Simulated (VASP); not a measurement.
A run of VASP 6.6.1 is set up as follows.

The input POSCAR:

```
Cr
1.0
    2.5852652528      0.0000000000      0.0000000000
   -1.2926326264      2.2389053844      0.0000000000
    0.0000000000      0.0000000000      8.1825857152
Cr
4
Direct
    0.3333333333      0.6666666667      0.3774188450
    0.6666666667      0.3333333333      0.8774188450
    0.6666666667      0.3333333333      0.6225811550
    0.3333333333      0.6666666667      0.1225811550
```

File INCAR.step1:

```
PREC = Accurate ; ENCUT = 770
ISMEAR = 0 ; SIGMA = 0.1
LREAL = False ; LASPH = True
NELM = 120 ; NBANDS = 36
GGA = PE ; ALGO = Normal
EDIFF = 1E-5 ; LWAVE = True
LCHARG = False ; GGA_COMPAT = False
```

The input INCAR.step2:

```
PREC = Accurate ; ENCUT = 770
EDIFF = 1E-6 ; ISMEAR = 0
SIGMA = 0.1 ; LREAL = False
LASPH = True ; NELM = 120
ALGO = Normal ; ISIF = 2
LWAVE = False ; LCHARG = True
METAGGA = R2SCAN ; LMIXTAU = True
LELF = True ; LVHAR = True
NBANDS = 36 ; ISTART = 1
GGA_COMPAT = False
```

File KPOINTS:

```
Automatic mesh
0
Gamma
  9 9 2
```

Potentials or basis: VASP PAW PBE potentials, release 64 (Cr_sv).

Command:

```bash
$ cat potpaw_PBE.64/Cr_sv/POTCAR > POTCAR
$ cp INCAR.step1 INCAR
$ mpirun -np 1 vasp_std > vasp.out
$ cp INCAR.step2 INCAR
$ mpirun -np 1 vasp_std > vasp.out
```

What does it give for the pressure?

-0.6 GPa.

Predict the largest force.

0.056 eV/Å.

Stress tensor (GPa, compression positive):
```
-0.66  0.00  0.00
 0.00 -0.66  0.00
 0.00  0.00 -0.46
```

Caveat: the k points lie up to 0.38 Å⁻¹ apart, too coarse for converged energies and pressures of a metal; the PAW data sets were made with another functional, which shifts forces and pressure a little; the run has no spin polarisation. Spin polarisation is off, so any magnetic state and its effect on volume and gap are missing.

The r2SCAN single point behind this (4 atoms in its input) needed 1.9 min of wall time on one MPI rank of Intel Xeon 6975P-C (Granite Rapids). The host was shared with other jobs.
